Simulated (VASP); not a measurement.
Set up this calculation in VASP 6.6.1, as the native input.

| Item | Value |
| --- | --- |
| Task | single point |
| Functional | PBE |
| Potentials or basis | VASP PAW PBE potentials, release 64 (Zr_sv, B, S) |
| Cutoff | 420 eV |
| k mesh | 3 × 3 × 3 |
| Occupations | fermi-dirac, width 0.05 eV |
| Spin | no spin polarisation |
| Dipole correction | no |
| Further INCAR settings | ALGO = Normal; EDIFF = 1e-06; NBANDS = 54 |

The structure of ZrBS lies in POSCAR:

```
ZrBS
1.0
    5.6443940000     -0.0568960000     -0.0621700000
   -0.0568960000      5.6816060000     -0.0950150000
   -0.0621700000     -0.0950150000      5.6976690000
Zr B S
4 4 4
Direct
    0.2444003813      0.2644079379      0.3374343248
    0.2845900988      0.5375839314      0.8327532722
    0.7581907645      0.2247116563      0.6430466034
    0.7353462978      0.9726756933      0.1650454353
    0.8884898286      1.2897330572      1.0863922420
    0.4098471799     -0.1338364520      0.4342403409
    0.6449420685      0.3706316756     -0.0105085752
   -0.0049798651      0.5429797572      0.5454126281
    0.5475455352      0.6177620728      0.4847923895
    0.9801682697      0.5929758976      0.1609931476
    0.0442769582      0.8968351193      0.5575079015
    0.3702044658      0.0016638031      0.8571690805
```

These files were run (other wordings do the same):

INCAR

```
SYSTEM = ZrBS
ALGO = Normal
EDIFF = 1E-6
ENCUT = 420
GGA = PE
GGA_COMPAT = .FALSE.
ISIF = 2
ISMEAR = -1
LASPH = .TRUE.
LCHARG = .TRUE.
LELF = .TRUE.
LREAL = .FALSE.
LVHAR = .TRUE.
LWAVE = .FALSE.
NBANDS = 54
NELM = 120
PREC = Accurate
SIGMA = 0.05
```

KPOINTS

```
k-points
0
G
  3 3 3
  0 0 0
```

Potentials or basis: VASP PAW PBE potentials, release 64 (Zr_sv, B, S).

Run with:

```console
$ cat potpaw_PBE.64/Zr_sv/POTCAR potpaw_PBE.64/B/POTCAR potpaw_PBE.64/S/POTCAR > POTCAR
$ mpirun -np 1 vasp_std > vasp.out
```

Results of the run:

```yaml
Pressure: 8.3 GPa
Largest_force: 4.459 eV/Å
Band_gap_on_the_k_mesh: zero (bands 42 and 43 overlap by 0.23 eV)
```

Caveat: the k points lie up to 0.37 Å⁻¹ apart; forces of over 1 eV/Å act on the atoms, so gaps and moduli don't describe the material at rest.

Wall time 98 s on 1 thread of Intel Xeon 8481C, on a shared host, peak memory 0.28 GiB.
